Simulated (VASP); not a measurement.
Write the native input for VASP 6.6.1 that does the following.

```yaml
Task: single point
Functional: PBE
Potentials_or_basis: VASP PAW PBE potentials, release 64 (Yb, Ru_pv)
Cutoff: 600 eV
k_mesh: 7 × 7 × 7
Occupations: gaussian, width 0.05 eV
Spin: no spin polarisation
Dipole_correction: no
Further_INCAR_settings: ALGO = Normal; EDIFF = 1e-06; NBANDS = 26
```

The structure of YbRu lies in POSCAR:

```
YbRu
1.0
    0.0000000000      2.5253198653      2.5253198653
    2.5253198653      0.0000000000      2.5253198653
    2.5253198653      2.5253198653      0.0000000000
Yb Ru
1 1
Direct
    0.0000000000      0.0000000000      0.0000000000
    0.5000000000      0.5000000000      0.5000000000
```

These files were run (other wordings do the same):

INCAR

```
PREC = Accurate ; ENCUT = 600
EDIFF = 1E-6 ; ISMEAR = 0
SIGMA = 0.05 ; LREAL = F
LASPH = T ; NELM = 200
ALGO = Normal ; ISIF = 2
LWAVE = F ; LCHARG = F
GGA = PE ; NBANDS = 26
GGA_COMPAT = F ; LMAXMIX = 6
```

KPOINTS

```
Automatic mesh
0
Gamma
  7 7 7
```

Potentials or basis: VASP PAW PBE potentials, release 64 (Yb, Ru_pv).

The run is started by

```sh
$ cat potpaw_PBE.64/Yb/POTCAR potpaw_PBE.64/Ru_pv/POTCAR > POTCAR
$ mpirun -np 1 vasp_std > vasp.out
```

Results of the run:

| Item | Value |
| --- | --- |
| Pressure | 40.9 GPa |
| Band gap on the k mesh | zero (bands 19 and 20 overlap by 1.07 eV) |

Caveat: the cell stands under pressure; spin-orbit coupling is left out, which moves the levels of the heavy elements.

It took 100 s on 1 thread of Intel Xeon 8481C (shared host), peak memory 0.19 GiB.
